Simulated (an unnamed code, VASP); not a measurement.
## Two plane-wave programs on ZnSe

```
Zn Se
1.0
     0.00000    2.78368    2.78368
     2.78368    0.00000    2.78368
     2.78368    2.78368    0.00000
Zn Se
1 1
Cartesian
  0.0000 0.0000 0.0000
  1.3918 1.3918 1.3918
```

Alike in both runs: task single point; functional LDA; k mesh 8 × 8 × 8; occupations gaussian, width 0.02 eV; no spin polarisation.

|  | VASP | unnamed code |
| --- | --- | --- |
| version | VASP 6.6.1 | unnamed code |
| potentials or method | VASP PAW LDA potentials, release 64 (Zn, Se), cutoff 500 eV | scalar-relativistic, plane waves, PAW |
| valence electrons in the cell | 18 | 28 |

The unnamed code gave:

```
gap on the k mesh at the Fermi level (eV) : 1.25
least direct gap on the mesh (eV)         : 1.25
pressure (GPa)                            : 0.0
```

Task: Which values does VASP return?

Result: gap on the k mesh at the Fermi level (eV): 1.29; least direct gap on the mesh (eV): 1.29; pressure (GPa): 0.4.

LDA's correlation is that of Perdew and Zunger in VASP and of Perdew and Wang (1992) in the unnamed code. VASP's potentials hold 18 valence electrons a cell and the unnamed code's 28, so a difference there can come from the potentials and not from the codes.

Run times:

|  | VASP | unnamed code |
| --- | --- | --- |
| wall time | not given | 2.6 s |
| run on | 1 core | 2 threads |
| processor | Intel Xeon Platinum 8488C (Sapphire Rapids) | Intel Xeon 6975P-C (Granite Rapids) |
| launch command | `mpirun -np 1 vasp_std > vasp.out` | `dft run input.yaml --threads 2 --pin off --max-ram 5120MiB --backend cpu --events-out ev --progress --plain --runs-dir out` |

Each time is that of a single run on a shared host, so it is rough. A time includes anything else that the run computed. The unnamed code was a development build.
